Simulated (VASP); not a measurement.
Runs of VASP 6.6.1 on Zn. The structure is that of space group R-3m (No. 166), or close to it. The cells are those of the table. 

| task | cell | k mesh | cutoff (eV) | gap on the mesh (eV) | pressure (GPa) | relaxed volume (Å³/atom) |
| --- | --- | --- | --- | --- | --- | --- |
| relaxation of cell and atoms | relaxed from a = 2.569 Å, angles 102.6°, 1 atom | 9 × 9 × 9 | 600 | none | 0.1 | (a) |
| single point | a = 2.585 Å, angles 106.1°, 1 atom | 9 × 9 × 9 | 520 | none | 0.3 | - |
| single point | a = 2.569 Å, angles 70.5°, 1 atom | 9 × 9 × 9 | 500 | none | 2.2 | - |
| relaxation of cell and atoms | relaxed from a = 2.585 Å, angles 106.1°, 1 atom | 24 × 24 × 24 | 600 | none | 0.0 | 14.50 |

Alike in all rows: level PBEsol; potentials or basis VASP PAW PBE potentials, release 64 (Zn); no spin polarisation; smearing gaussian 0.1 eV.

Fill in the values left out.

(a) 14.75.

Caveats: the PAW data sets were made with another functional, which shifts forces and pressure a little; the stress differs along the axes, from -2 to 11 GPa (at least some runs).

A gap of «none» marks levels without a gap at the run's occupations.

Wall-clock times: PBEsol single point (2 runs), 5.5 to 14 s each; PBEsol cell relaxation (2 runs), 48 s to 11 min each. They ran on one MPI rank of AMD EPYC 9R45 (Zen 5) or Intel Xeon (Emerald Rapids). Launch command: `mpirun -np 1 vasp_std > vasp.out`. The times give a sense of scale, and aren't a controlled comparison. The hosts were shared, so the times are rough.
